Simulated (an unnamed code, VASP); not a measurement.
Two plane-wave programs on Nb

The input INCAR:

```
SYSTEM = Nb
PREC = Accurate ; ENCUT = 500
EDIFF = 1E-6 ; ISMEAR = 0
SIGMA = 0.15 ; LREAL = .FALSE.
LASPH = .TRUE. ; NELM = 120
ALGO = Normal ; ISIF = 2
LWAVE = .FALSE. ; LCHARG = .FALSE.
GGA = PS ; NBANDS = 12
GGA_COMPAT = .FALSE.
```

The input KPOINTS:

```
regular mesh
0
G
  20 20 20
  0 0 0
```

POSCAR

```
Nb
1.0
    0.0000000000      2.1678750000      2.0092500000
    2.1678750000      0.0000000000      2.0092500000
    2.1678750000      2.1678750000      0.0000000000
Nb
1
Direct
    0.0000000000      0.0000000000      0.0000000000
```

Input for the unnamed code:

```yaml
crystal:
  lattice:
    - [0.0, 2.167875, 2.00925]
    - [2.167875, 0.0, 2.00925]
    - [2.167875, 2.167875, 0.0]
  atoms:
    - { symbol: Nb, position: [0.0, 0.0, 0.0] }
basis:
  ecutwfc: 420
kpoints:
  mp_grid: { grid: [20, 20, 20] }
hamiltonian:
  xc: pbesol
scf:
  occupations: { method: gaussian, width: 0.15 }
output:
  forces: true
  stress: true
  eigenvalues: true
```

Change from the starting cell: strain +0.025 along x and y, -0.050 along z, atoms carried along.

Alike in both runs: task single point; functional PBEsol; k mesh 20 × 20 × 20; occupations gaussian, width 0.15 eV; no spin polarisation.

|  | VASP | unnamed code |
| --- | --- | --- |
| version | VASP 6.6.1 | unnamed code |
| potentials or method | VASP PAW PBE potentials, release 64 (Nb_sv) | scalar-relativistic, plane waves, PAW |
| plane-wave cutoff (eV) | 500 | 420 |
| valence electrons in the cell | 13 | 13 |

```csv
,VASP,unnamed code,unnamed code less VASP
gap on the k mesh at the Fermi level (eV),none,none,-
pressure (GPa),-7.9,-7.6,+0.31
"traceless stress, the component that is largest in VASP (GPa)",-10.54,-10.60,-0.054
```

VASP's potentials were made for PBE, not for PBEsol. A gap of «none» marks a metal or a gap that the smearing closes. With one functional, cell and mesh, what is left measures potentials, basis and numerics.

How long it took:

|  | unnamed code | VASP |
| --- | --- | --- |
| wall time | 5.1 s | not given |
| run on | 1 thread | 1 core |
| processor | Arm Neoverse V2 | AMD EPYC 9R45 (Zen 5) |
| launch command | `dft run input.yaml --threads 1 --pin off --max-ram 2560MiB --backend cpu --events-out ev --progress --plain --runs-dir out` | `mpirun -np 1 vasp_std > vasp.out` |

Each run was timed once on a host shared with other jobs, which can slow it. A run may also have computed things that aren't shown. The unnamed code was a development build. These times show the scale of the cost.
